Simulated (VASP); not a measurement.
# CdTe (Imm2) in VASP: single point with HSE06

Aim: the single point of CdTe with HSE06.

Program: VASP 6.6.1. These are calculated values, not measurements. Logs are shortened: lines on timing, memory, paths and dates and some standing lists are left out, and cuts for length are marked.

### 1 The cell of the first run

It takes space group Imm2 (No. 44, orthorhombic). Conventional cell: a = 4.544 Å, b = 4.589 Å, c = 6.535 Å, α = 90.00°, β = 90.00°, γ = 90.00°. Within 3.7 Å of Cd (site symmetry mm2) lie 4 Te at 2.81 Å. Te (site symmetry mm2) has 4 Cd at 2.81 Å within 3.7 Å.

### 2 Single point, HSE06

Input file POSCAR:

```
CdTe
1.0
   -0.0158867363      3.2287086296      3.2673714899
    3.2287086296     -0.0158867363      3.2673714899
    3.2128218933      3.2128218933      0.0000000000
Cd Te
1 1
Direct
   -0.0009863587     -0.0009863587      0.0009863587
    0.2509863587      0.2509863587      0.2490136413
```

Input file INCAR.step1:

```
PREC = Accurate
ENCUT = 400
EDIFF = 1E-5
ISMEAR = 0
SIGMA = 0.01
LREAL = False
LASPH = True
NELM = 120
ALGO = Normal
ISIF = 2
LWAVE = True
LCHARG = False
GGA = PE
NBANDS = 16
GGA_COMPAT = False
```

Input file INCAR.step2:

```
PREC = Accurate
ENCUT = 400
EDIFF = 1E-6
ISMEAR = 0
SIGMA = 0.01
LREAL = False
LASPH = True
NELM = 120
ALGO = Normal
ISIF = 2
LWAVE = False
LCHARG = False
GGA = PE
LHFCALC = True
HFSCREEN = 0.2079
PRECFOCK = Normal
ISTART = 1
NBANDS = 16
GGA_COMPAT = False
```

Input file KPOINTS:

```
regular mesh
0
Gamma
  4 4 4
```

Potentials or basis: VASP PAW PBE potentials, release 64 (Cd, Te).

The run is started by

```sh
> cat potpaw_PBE.64/Cd/POTCAR potpaw_PBE.64/Te/POTCAR > POTCAR
> cp INCAR.step1 INCAR
> mpirun -np 1 vasp_std > vasp.out
> cp INCAR.step2 INCAR
> mpirun -np 1 vasp_std > vasp.out
```

OUTCAR:

```text
PREC = Accurate
   ENCUT = 400
   EDIFF = 1E-6
   ISMEAR = 0
   LREAL = False
   LASPH = True
   NELM = 120
   ISIF = 2
   GGA = PE
   LHFCALC = True
   HFSCREEN = 0.2079
   PRECFOCK = Normal
   ISTART = 1

 ion  position               nearest neighbor table
   1  0.999  0.999  0.001-   2 2.81   2 2.81   2 2.81   2 2.81
   2  0.251  0.251  0.249-   1 2.81   1 2.81   1 2.81   1 2.81

  LATTYP: Found a body centered orthorhombic cell.
 ALAT       =     4.5436162950
 B/A-ratio  =     1.0098895842
 C/A-ratio  =     1.4382250955

  Lattice vectors:

 A1 = (  -3.2287086296,   0.0158867363,   3.2673714899)
 A2 = (   3.2287086296,  -0.0158867363,   3.2673714899)
 A3 = (  -0.0158867363,   3.2287086296,  -3.2673714899)

Analysis of symmetry for initial positions (statically):
=====================================================================
 Subroutine PRICEL returns:
 Original cell was already a primitive cell.

 Routine SETGRP: Setting up the symmetry group for a
 body centered orthorhombic supercell.

 Subroutine GETGRP returns: Found  4 space group operations
 (whereof  4 operations were pure point group operations)
 out of a pool of  8 trial point group operations.

The static configuration has the point symmetry C_2v.

Analysis of symmetry for dynamics (positions and initial velocities):
=====================================================================
 Subroutine PRICEL returns:
 Original cell was already a primitive cell.

 Routine SETGRP: Setting up the symmetry group for a
 body centered orthorhombic supercell.

 Subroutine GETGRP returns: Found  4 space group operations
 (whereof  4 operations were pure point group operations)
 out of a pool of  8 trial point group operations.

The dynamic configuration has the point symmetry C_2v.

 Subroutine INISYM returns: Found  4 space group operations
 (whereof  4 operations are pure point group operations),
 and found     1 'primitive' translations

----------------------------------------------------------------------------------------

                                     Primitive cell

  volume of cell :      68.1202

  direct lattice vectors                    reciprocal lattice vectors
    -0.015886736  3.228708630  3.267371490    -0.154102421  0.154102421  0.153028207
     3.228708630 -0.015886736  3.267371490     0.154102421 -0.154102421  0.153028207
     3.212821893  3.212821893  0.000000000     0.155626430  0.155626430 -0.153028207

  length of vectors
     4.593531132  4.593531132  4.543616295     0.266294469  0.266294469  0.268061193

  position of ions in fractional coordinates (direct lattice)
     0.999013641  0.999013641  0.000986359
     0.250986359  0.250986359  0.249013641

  ion indices of the primitive-cell ions
   primitive index   ion index
                 1           1
                 2           2

----------------------------------------------------------------------------------------

 KPOINTS: regular mesh

Automatic generation of k-mesh.
 Grid dimensions read from file:
 generate k-points for:    4    4    4

 Generating k-lattice:

  Cartesian coordinates                     Fractional coordinates (reciprocal lattice)
    -0.038525605  0.038525605  0.038257052     0.250000000  0.000000000  0.000000000
     0.038525605 -0.038525605  0.038257052     0.000000000  0.250000000  0.000000000
     0.038906607  0.038906607 -0.038257052     0.000000000  0.000000000  0.250000000

  Length of vectors
     0.066573617  0.066573617  0.067015298

  Shift w.r.t. Gamma in fractional coordinates (k-lattice)
     0.000000000  0.000000000  0.000000000

 Subroutine IBZKPT returns following result:
 ===========================================

 Found     18 irreducible k-points:

 Following reciprocal coordinates:
            Coordinates               Weight
  0.000000  0.000000  0.000000      1.000000
  0.250000 -0.000000  0.000000      4.000000
  0.500000 -0.000000  0.000000      2.000000
  0.250000  0.250000  0.000000      2.000000
  0.500000  0.250000  0.000000      4.000000
 -0.250000  0.250000  0.000000      2.000000
[... 10 lines left out ...]
  0.250000  0.250000  0.500000      2.000000
 -0.250000  0.250000  0.500000      2.000000
   k-points           NKPTS =     18   k-points in BZ     NKDIM =     64   number of bands    NBANDS=     16
   number of dos      NEDOS =    301   number of ions     NIONS =      2
   total plane-waves  NPLWV =  27000
   dimension x,y,z NGX =    30 NGY =   30 NGZ =   30
   dimension x,y,z NGXF=    60 NGYF=   60 NGZF=   60
   ions per type =               1   1
   NGX,Y,Z   is equivalent  to a cutoff of  10.86, 10.86, 10.98 a.u.
   NGXF,Y,Z  is equivalent  to a cutoff of  21.71, 21.71, 21.95 a.u.
 SYSTEM =  unknown system
   PREC   = accura    normal or accurate (medium, high low for compatibility)
   ISTART =      1    job   : 0-new  1-cont  2-samecut
   ICHARG =      0    charge: 1-file 2-atom 10-const
   ISPIN  =      1    spin polarized calculation?
   LNONCOLLINEAR =      F non collinear calculations
   LSORBIT =      F    spin-orbit coupling
   LASPH  =      T    aspherical Exc in radial PAW
   ENCUT  =  400.0 eV  29.40 Ry    5.42 a.u.   7.49  7.49  7.41*2*pi/ulx,y,z
   NELM   =    120;   NELMIN=  2; NELMDL=  0     # of ELM steps
   EDIFF  = 0.1E-05   stopping-criterion for ELM
   LREAL  =      F    real-space projection
   EDIFFG = 0.1E-04   stopping-criterion for IOM
   NSW    =      0    number of steps for IOM
   IBRION =     -1    ionic relax: 0-MD 1-quasi-New 2-CG
   NFREE  =      0    steps in history (QN), initial steepest desc. (CG)
   ISIF   =      2    stress and relaxation
   ISYM   =      3    0-nonsym 1-usesym 2-fastsym
   POTIM  = 0.5000    time-step for ionic-motion
   TEBEG  =    0.0;   TEEND  =   0.0 temperature during run
   PSTRESS=    0.0 pullay stress
   NELECT =      18.0000    total number of electrons
   NUPDOWN=      -1.0000    fix difference up-down
   EMIN   =  10.00;   EMAX   =-10.00  energy-range for DOS
   EFERMI =   0.00;   METHOD = LEGACY
   ISMEAR =     0;   SIGMA  =   0.01  broadening in eV -4-tet -1-fermi 0-gaus
   EFERMI_NEDOS =   21; number of points for ismear=-14 and -15
   IALGO  =     38    algorithm
   IMIX   =      1    mixing-type and parameters
     AMIX     =   0.40;   BMIX     =  1.00
     AMIX_MAG =   1.60;   BMIX_MAG =  1.00
  volume/ion in A,a.u.               =      34.06       229.85
  Fermi-wavevector in a.u.,A,eV,Ry     =   1.050527  1.985208 15.015476  1.103606
  Thomas-Fermi vector in A             =   2.185533
   LORBIT       =      0    0 simple, 1 ext, 2 COOP (PROOUT), +10 PAW based schemes
   GGA     = PE    functional components
   LHFCALC =     T    Hartree Fock is set to
   PRECFOCK=normal    Normal, Fast or Accurate (Low or Medium for compatibility)
   ENCUT4O =  -1.0   cutoff for four orbital integrals eV
   NKREDX  =     1    reduce k-point grid by
   NKREDY  =     1    reduce k-point grid by
   NKREDZ  =     1    reduce k-point grid by
   AEXX    =    0.2500 exact exchange contribution
   HFSCREEN=    0.2079 screening length (either q_TF or 0.3 A-1)
   HFSCREENC=   0.2079 screening length for correlation (either q_TF or 0.3 A-1)
   ENCUTFOCK=  -1.0 apply spherical cutoff to Coloumb kernel
   IVDW    =     0    specifies the selected vdW correction
   LEPSILON=     F    determine dielectric tensor
   LRPA    =     F    only Hartree local field effects (RPA)
 non-spin polarized calculation
 Gauss-broadening in eV      SIGMA  =   0.01
  energy-cutoff  :      400.00
  volume of cell :       68.12
 maximum number of plane-waves:      1253
 NGX is ok and might be reduce to    30
  NGX = 24; NGY = 24; NGZ = 24

 number of electron      18.0000005 magnetization

 Free energy of the ion-electron system (eV)
  ---------------------------------------------------
  ext. energy  EPLUGINS =         0.00000000
  ---------------------------------------------------
  free energy    TOTEN  =        -5.97448683 eV

  energy without entropy =       -5.97448683  energy(sigma->0) =       -5.97448683

 E-fermi :   1.9447     XC(G=0):  -7.1555

 val. band max:        1.8818910186   @ k =   0.0000   0.0000   0.0000
 cond. band min:       3.3982749675   @ k =   0.0000   0.0000   0.0000
 fundamental gap:      1.5163839489
 Fermi energy:         1.9447469428

 k-point     1 :       0.0000    0.0000    0.0000
  band No.  band energies     occupation
      1     -10.2833      2.00000
      2      -7.7551      2.00000
      3      -7.7528      2.00000
      4      -7.7512      2.00000
      5      -7.4908      2.00000
      6      -7.4899      2.00000
[... 8 lines left out ...]
     15      12.0865      0.00000
     16      12.2676      0.00000

 k-point     2 :       0.2500   -0.0000    0.0000
  band No.  band energies     occupation
      1     -10.0828      2.00000
      2      -7.7192      2.00000
      3      -7.7166      2.00000
      4      -7.5149      2.00000
      5      -7.4907      2.00000
      6      -7.4904      2.00000
[... 8 lines left out ...]
     15      11.1969      0.00000
     16      11.2839      0.00000

 k-point     3 :       0.5000   -0.0000    0.0000
  band No.  band energies     occupation
      1      -9.8988      2.00000
      2      -7.6912      2.00000
      3      -7.6889      2.00000
      4      -7.4832      2.00000
      5      -7.4825      2.00000
      6      -7.0486      2.00000
[... 8 lines left out ...]
     15      13.2220      0.00000
     16      13.2664      0.00000

 k-point     4 :       0.2500    0.2500    0.0000
  band No.  band energies     occupation
      1     -10.0202      2.00000
      2      -7.6773      2.00000
      3      -7.6767      2.00000
      4      -7.5650      2.00000
      5      -7.4763      2.00000
      6      -7.4341      2.00000
[... 8 lines left out ...]
     15      12.8182      0.00000
     16      13.6002      0.00000

 k-point     5 :       0.5000    0.2500    0.0000
  band No.  band energies     occupation
      1      -9.8444      2.00000
      2      -7.6552      2.00000
      3      -7.6403      2.00000
      4      -7.5269      2.00000
      5      -7.4763      2.00000
      6      -6.9773      2.00000
[... 8 lines left out ...]
     15      13.4890      0.00000
     16      13.8564      0.00000

 k-point     6 :      -0.2500    0.2500    0.0000
  band No.  band energies     occupation
      1      -9.9000      2.00000
      2      -7.6747      2.00000
      3      -7.6716      2.00000
      4      -7.4977      2.00000
      5      -7.4970      2.00000
      6      -7.1249      2.00000
[... 8 lines left out ...]
     15      12.4735      0.00000
     16      13.9254      0.00000
[... 153 lines left out ...]
 k-point    15 :       0.2500    0.0000    0.5000
  band No.  band energies     occupation
      1      -9.8400      2.00000
      2      -7.6560      2.00000
      3      -7.6406      2.00000
      4      -7.5299      2.00000
      5      -7.4745      2.00000
      6      -6.9577      2.00000
[... 8 lines left out ...]
     15      13.4914      0.00000
     16      13.9075      0.00000

 k-point    16 :       0.5000    0.0000    0.5000
  band No.  band energies     occupation
      1      -9.7866      2.00000
      2      -7.5976      2.00000
      3      -7.5907      2.00000
      4      -7.5864      2.00000
      5      -7.4611      2.00000
      6      -6.8475      2.00000
[... 8 lines left out ...]
     15      13.7019      0.00000
     16      14.4199      0.00000

 k-point    17 :       0.2500    0.2500    0.5000
  band No.  band energies     occupation
      1      -9.8950      2.00000
      2      -7.6736      2.00000
      3      -7.6735      2.00000
      4      -7.4995      2.00000
      5      -7.4953      2.00000
      6      -7.1090      2.00000
[... 8 lines left out ...]
     15      12.6619      0.00000
     16      13.9531      0.00000

 k-point    18 :      -0.2500    0.2500    0.5000
  band No.  band energies     occupation
      1      -9.7886      2.00000
      2      -7.6370      2.00000
      3      -7.6203      2.00000
      4      -7.5213      2.00000
      5      -7.4890      2.00000
      6      -6.7696      2.00000
[... 8 lines left out ...]
     15      14.1775      0.00000
     16      14.2932      0.00000

------------------------ aborting loop because EDIFF is reached ----------------------------------------

  FORCE on cell =-STRESS in cart. coord.  units (eV):
  Direction    XX          YY          ZZ          XY          YZ          ZX
  --------------------------------------------------------------------------------------
  -------------------------------------------------------------------------------------
  Total        0.6356652      0.6356652      0.5456771      0.0882699      0.0000000     -0.0000000
  in kB       14.9507617     14.9507617     12.8342542      2.0760959      0.0000000     -0.0000000
  external PRESSURE =      14.2452592 kB  Pullay stress =       0.0000000 kB

 VOLUME and BASIS-vectors are now :
 -----------------------------------------------------------------------------
  energy-cutoff  :      400.00
  volume of cell :       68.12
      direct lattice vectors                 reciprocal lattice vectors
    -0.015886736  3.228708630  3.267371490    -0.154102421  0.154102421  0.153028207
     3.228708630 -0.015886736  3.267371490     0.154102421 -0.154102421  0.153028207
     3.212821893  3.212821893  0.000000000     0.155626430  0.155626430 -0.153028207

 POSITION                                       TOTAL-FORCE (eV/Angst)
 -----------------------------------------------------------------------------------
      3.21282      3.21282      6.52830         0.000000      0.000000     -0.001737
      1.60641      1.60641      1.64013        -0.000000     -0.000000      0.001737
 -----------------------------------------------------------------------------------
    total drift:                                0.000000      0.000000      0.000149

  FREE ENERGIE OF THE ION-ELECTRON SYSTEM (eV)
  ---------------------------------------------------
  free  energy   TOTEN  =        -5.9744868340 eV

  energy  without entropy=       -5.9744868340  energy(sigma->0) =       -5.97448683
```

Run time: 17 min. Hardware: 1 thread of Oxide Virtual Turin-like, shared host; peak memory 0.25 GiB.

What came out:

```
Free energy            : -5.9745 eV
Pressure               : 1.4 GPa
Band gap on the k mesh : 1.52 eV
```

Stress tensor (GPa, compression positive):
```
1.50 0.21 0.00
0.21 1.50 0.00
0.00 0.00 1.28
```

Levels at points of the mesh, in eV from the valence-band top:
| k point | band 6 | band 7 | band 8 | band 9 | band 10 | band 11 | band 12 | band 13 |
| --- | --- | --- | --- | --- | --- | --- | --- | --- |
| (0.00, 0.00, 0.00) | -9.37 | -0.07 | -0.06 | 0.00 | 1.52 | 5.38 | 5.43 | 5.48 |
| (0.50, 0.00, 0.00) | -8.93 | -4.78 | -0.90 | -0.81 | 2.61 | 5.99 | 6.08 | 7.95 |
| (0.50, 0.50, 0.00) | -8.75 | -4.68 | -2.04 | -1.96 | 3.24 | 3.51 | 9.88 | 10.32 |
| (0.00, 0.00, 0.50) | -8.92 | -4.76 | -0.90 | -0.87 | 2.54 | 5.95 | 6.02 | 7.93 |
| (0.50, 0.00, 0.50) | -8.73 | -4.62 | -2.07 | -2.04 | 3.21 | 3.40 | 9.95 | 10.27 |

Caveat: the k points lie up to 0.42 Å⁻¹ apart; the PAW data sets were made with another functional, which shifts forces and pressure a little; spin-orbit coupling is left out, which moves the levels of the heavy elements.
